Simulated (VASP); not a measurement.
Set up this calculation in VASP 6.6.1, as the native input.

* Task: single point
* Functional: PBE
* Potentials or basis: VASP PAW PBE potentials, release 64 (Cu, H)
* Cutoff: 520 eV
* k mesh: 5 × 5 × 1
* Occupations: gaussian, width 0.1 eV
* Spin: no spin polarisation
* Dipole correction: yes
* Further INCAR settings: ALGO = Normal; EDIFF = 1e-07; NBANDS = 80

The structure of Cu6H lies in POSCAR:

```
Cu6H
1.0
    5.1332392722      0.0000000000      0.0000000000
    0.0000000000      5.1332392722      0.0000000000
    0.0000000000      0.0000000000     21.5289058579
Cu H
12 2
Direct
    0.2500000000      0.2500000000      0.1857967157
    0.2500000000      0.7500000000      0.1857967157
    0.7500000000      0.2500000000      0.1857967157
    0.7500000000      0.7500000000      0.1857967157
    0.0000000000      0.0000000000      0.2677566944
    0.0000000000      0.5000000000      0.2677566944
    0.5000000000      0.0000000000      0.2677566944
    0.5000000000      0.5000000000      0.2677566944
    0.2500000000      0.2500000000      0.3497114952
    0.2500000000      0.7500000000      0.3497114952
    0.7500000000      0.2500000000      0.3497114952
    0.7500000000      0.7500000000      0.3497114952
    0.1349654246      1.0000000000      0.5169285393
    0.3650345754      1.0000000000      0.5169285393
```

These files were run (other wordings do the same):

INCAR

```
SYSTEM = Cu6H
ALGO = Normal
DIPOL = 0.5 0.5 0.303
EDIFF = 1E-7
ENCUT = 520
GGA = PE
IDIPOL = 3
ISIF = 2
ISMEAR = 0
LASPH = .TRUE.
LCHARG = .FALSE.
LDIPOL = .TRUE.
LREAL = .FALSE.
LWAVE = .FALSE.
NBANDS = 80
NELM = 100
PREC = Accurate
SIGMA = 0.1
```

KPOINTS

```
k-points
0
G
  5 5 1
  0 0 0
```

Potentials or basis: VASP PAW PBE potentials, release 64 (Cu, H).

Command:

```console
$ cat potpaw_PBE.64/Cu/POTCAR potpaw_PBE.64/H/POTCAR > POTCAR
$ mpirun -np 1 vasp_std > vasp.out
```

It gave:

* Largest force: 4.650 eV/Å
* Band gap on the k mesh: zero (bands 67 and 68 overlap by 1.15 eV)

Wall time 25 min on 1 thread of Intel(R) Xeon(R) Platinum 8488C (Sapphire Rapids) (shared host), peak memory 0.71 GiB.
